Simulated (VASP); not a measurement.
## SiSe3: relaxation of cell and atoms with PBE

Crystal: SiSe3.

```
Si Se
1.0
     4.50046    0.00000    0.00000
     0.00000    4.50046    0.00000
     0.00000    0.00000    4.50046
Si Se
1 3
Direct
  0.00000 0.00000 0.00000
  0.00000 0.50000 0.50000
  0.50000 0.00000 0.50000
  0.50000 0.50000 0.00000
```

- Program: VASP 6.6.1
- Task: relaxation of cell and atoms
- Functional: PBE
- Potentials or basis: VASP PAW PBE potentials, release 64 (Si, Se)
- Cutoff: 500 eV
- k mesh: 4 × 4 × 4
- Occupations: gaussian, width 0.1 eV
- Spin: no spin polarisation
- Dipole correction: no
- Further INCAR settings: ALGO = Normal; EDIFF = 1e-07; IBRION = 2; EDIFFG = -0.04; NSW = 90; ISIF = 3

The relaxed volume is 20.25 Å³/atom, the relaxed cell is a = 4.327 Å, b = 4.327 Å, c = 4.327 Å, α = 90.00°, β = 90.00°, γ = 90.00° and the space group after relaxing (to 0.1 Å) is Pm-3m (No. 221). The energy gained by relaxing is 49.1 meV/atom, the ionic steps are 2 and the pressure after relaxing is 0.1 GPa. The band gap on the k mesh is zero (bands 11 and 12 overlap by 2.02 eV).

The path:
```tsv
step	energy change (eV)	largest force (eV/Å)	pressure (GPa)	volume (Å³)
1	0.0000	0.0000	-5.62	91.15
2	-0.1965	0.0000	0.09	81.01
```

Final structure:
```
Si Se
1.0
     4.32691    0.00000    0.00000
     0.00000    4.32691    0.00000
     0.00000    0.00000    4.32691
Si Se
1 3
Direct
  0.00000 0.00000 0.00000
  0.00000 0.50000 0.50000
  0.50000 0.00000 0.50000
  0.50000 0.50000 0.00000
```

Levels at points of the mesh, in eV from the Fermi level:
| k point | band 7 | band 8 | band 9 | band 10 | band 11 | band 12 | band 13 | band 14 | band 15 |
| --- | --- | --- | --- | --- | --- | --- | --- | --- | --- |
| (0.00, 0.00, 0.00) | -5.71 | -0.99 | -0.99 | -0.99 | 0.20 | 0.20 | 0.20 | 4.48 | 4.48 |
| (0.50, 0.00, 0.00) | -3.49 | -3.49 | -2.52 | -2.13 | -0.13 | 0.37 | 0.50 | 0.50 | 2.48 |
| (0.50, 0.50, 0.00) | -3.50 | -2.61 | -2.61 | -2.59 | -2.32 | -0.21 | 1.44 | 1.44 | 3.53 |
| (0.50, 0.50, 0.50) | -6.46 | -6.46 | 1.59 | 1.59 | 1.63 | 1.63 | 1.63 | 4.36 | 4.36 |

Run time: 40 s on 1 thread of Intel(R) Xeon(R) Processor (Emerald Rapids), on a shared host, peak memory 0.21 GiB.
